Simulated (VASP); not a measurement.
Wanted: the native input for a VASP 6.6.1 run.

* Task: relaxation of cell and atoms
* Functional: LDA
* Potentials or basis: VASP PAW LDA potentials, release 64 (Ga_d, Sb)
* Cutoff: 500 eV
* k mesh: 4 × 4 × 4
* Occupations: gaussian, width 0.02 eV
* Spin: no spin polarisation
* Dipole correction: no
* Further INCAR settings: ALGO = Normal; EDIFF = 1e-07; IBRION = 2; EDIFFG = -0.01; NSW = 80; ISIF = 3

The structure of GaSb3 lies in POSCAR:

```
GaSb3
1.0
    4.7000000000      0.0000000000      0.0000000000
    0.0000000000      4.7000000000      0.0000000000
    0.0000000000      0.0000000000      4.7000000000
Ga Sb
1 3
Direct
    0.0000000000      0.0000000000      0.0000000000
    0.0000000000      0.5000000000      0.5000000000
    0.5000000000      0.0000000000      0.5000000000
    0.5000000000      0.5000000000      0.0000000000
```

These files were run (other wordings do the same):

INCAR

```
PREC = Accurate
ENCUT = 500
EDIFF = 1E-7
ISMEAR = 0
SIGMA = 0.02
LREAL = False
LASPH = True
NELM = 120
ALGO = Normal
ISIF = 3
LWAVE = False
LCHARG = False
IBRION = 2
NSW = 80
EDIFFG = -0.01
GGA_COMPAT = False
NELMIN = 4
```

KPOINTS

```
Automatic mesh
0
Gamma
  4 4 4
```

Potentials or basis: VASP PAW LDA potentials, release 64 (Ga_d, Sb).

Launch:

```sh
$ cat potpaw_LDA.64/Ga_d/POTCAR potpaw_LDA.64/Sb/POTCAR > POTCAR
$ mpirun -np 1 vasp_std > vasp.out
```

It gave:

```yaml
Relaxed_volume: 24.61 Å³/atom
Relaxed_cell: a = 4.617 Å, b = 4.617 Å, c = 4.617 Å, α = 90.00°, β = 90.00°, γ = 90.00°
Space_group_after_relaxing_to_0.1_Å: Pm-3m (No. 221)
Energy_gained_by_relaxing: 13.6 meV/atom
Ionic_steps: 3
Pressure_after_relaxing: 0.0 GPa
Band_gap_on_the_k_mesh: zero (bands 14 and 15 overlap by 5.25 eV)
```

Caveat: spin-orbit coupling is left out, which moves the levels of the heavy elements.

Run time: 23 s on 1 thread of Intel Xeon 8481C (shared host), peak memory 0.19 GiB.
